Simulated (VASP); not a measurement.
Here is a VASP 6.6.1 calculation.

The input INCAR:

```
PREC = Accurate
ENCUT = 500
EDIFF = 1E-7
ISMEAR = -1
SIGMA = 0.1
LREAL = F
LASPH = T
NELM = 120
ALGO = Normal
ISIF = 3
LWAVE = F
LCHARG = F
IBRION = 2
NSW = 60
EDIFFG = -0.03
GGA_COMPAT = F
NELMIN = 4
```

KPOINTS

```
regular mesh
0
Gamma
  10 10 10
```

Contents of POSCAR:

```
In
1.0
   -1.6254700000      1.6254700000      2.4737000000
    1.6254700000     -1.6254700000      2.4737000000
    1.6254700000      1.6254700000     -2.4737000000
In
1
Direct
    0.0000000000      0.0000000000      0.0000000000
```

Potentials or basis: VASP PAW LDA potentials, release 64 (In_d).

Launch:

```sh
$ cat potpaw_LDA.64/In_d/POTCAR > POTCAR
$ mpirun -np 1 vasp_std > vasp.out
```

(1) What does it give for the space group after relaxing (to 0.1 Å)?

(2) Estimate the relaxed cell.

## Answers

(1) Fm-3m (No. 225).

(2) a = 3.269 Å, b = 3.269 Å, c = 3.269 Å, α = 119.98°, β = 119.98°, γ = 90.04°.

Time and hardware: the LDA cell relaxation behind this took 75 s (wall time) on one MPI rank of Intel Xeon 8481C. The host was shared, so the time is rough.
